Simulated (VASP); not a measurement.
NdBi2S3:

```
CELL_PARAMETERS angstrom
3.66545 0.00000 0.00000
0.00000 3.66545 0.00000
0.00000 0.00000 11.23472
ATOMIC_POSITIONS crystal
Nd 0.00000 0.00000 0.00000
Bi 0.00000 0.00000 0.33928
Bi 0.00000 0.00000 0.66072
S 0.50000 0.50000 0.18173
S 0.50000 0.50000 0.50000
S 0.50000 0.50000 0.81827
```

The cell was generated, and may not be a known phase.

| Quantity | Value |
| --- | --- |
| Program | VASP 6.6.1 |
| Task | relaxation of cell and atoms |
| Functional | PBE |
| Potentials or basis | VASP PAW PBE potentials, release 64 (Nd_3, Bi_d, S), 4f in core |
| Cutoff | 500 eV |
| k mesh | 4 × 4 × 2 |
| Occupations | gaussian, width 0.2 eV |
| Spin | no spin polarisation |

At the start: pressure -6.0 GPa; volume 25.16 Å³/atom.

Problem. How do energy, volume and symmetry change on relaxing?

Solution. Over 12 steps the energy falls by 193.1 meV/atom and the volume is 23.44 Å³/atom (-6.8 %); space group P4/mmm (No. 123, to 0.1 Å) before and after.

The path:
```tsv
step	energy change (eV)	largest force (eV/Å)	pressure (GPa)	volume (Å³)
1	0.0000	1.5819	-5.96	150.94
2	-0.5643	1.5640	3.23	131.36
3	-0.5680	1.5756	2.44	132.54
4	-0.8525	1.1313	1.98	133.48
5	-0.9779	0.3630	2.60	135.66
6	-1.0376	0.3024	2.02	134.84
7	-1.1249	0.3042	-1.53	142.23
8	-1.1270	0.2657	-1.09	141.17
9	-1.1501	0.1165	0.40	139.28
10	-1.1507	0.1378	0.19	139.53
11	-1.1554	0.0887	0.18	139.95
12	-1.1583	0.0214	0.20	140.65
```

Final structure:
```cif
data_structure
_symmetry_space_group_name_H-M 'P 1'
_symmetry_Int_Tables_number 1
_cell_length_a 3.6248
_cell_length_b 3.6248
_cell_length_c 10.7044
_cell_angle_alpha 90.000
_cell_angle_beta 90.000
_cell_angle_gamma 90.000
_cell_volume 140.65
loop_
_atom_site_label
_atom_site_type_symbol
_atom_site_fract_x
_atom_site_fract_y
_atom_site_fract_z
_atom_site_occupancy
Nd1 Nd 0.00000 0.00000 0.00000 1
Bi1 Bi 0.00000 0.00000 0.34938 1
Bi2 Bi 0.00000 0.00000 0.65062 1
S1 S 0.50000 0.50000 0.14415 1
S2 S 0.50000 0.50000 0.50000 1
S3 S 0.50000 0.50000 0.85585 1
```

Caveat: the k points lie up to 0.43 Å⁻¹ apart in the final cell, too coarse for converged energies and pressures of a metal; an odd number of electrons without spin polarisation forces a metal; a magnetic or distorted state may lie lower; the run has no spin polarisation.

Cost: the PBE cell relaxation behind this (6 atoms in its input) needed 12 min of wall time on one MPI rank of Intel Xeon 6975P-C (Granite Rapids). Command: `mpirun -np 1 vasp_std > vasp.out`. The host was shared with other jobs.
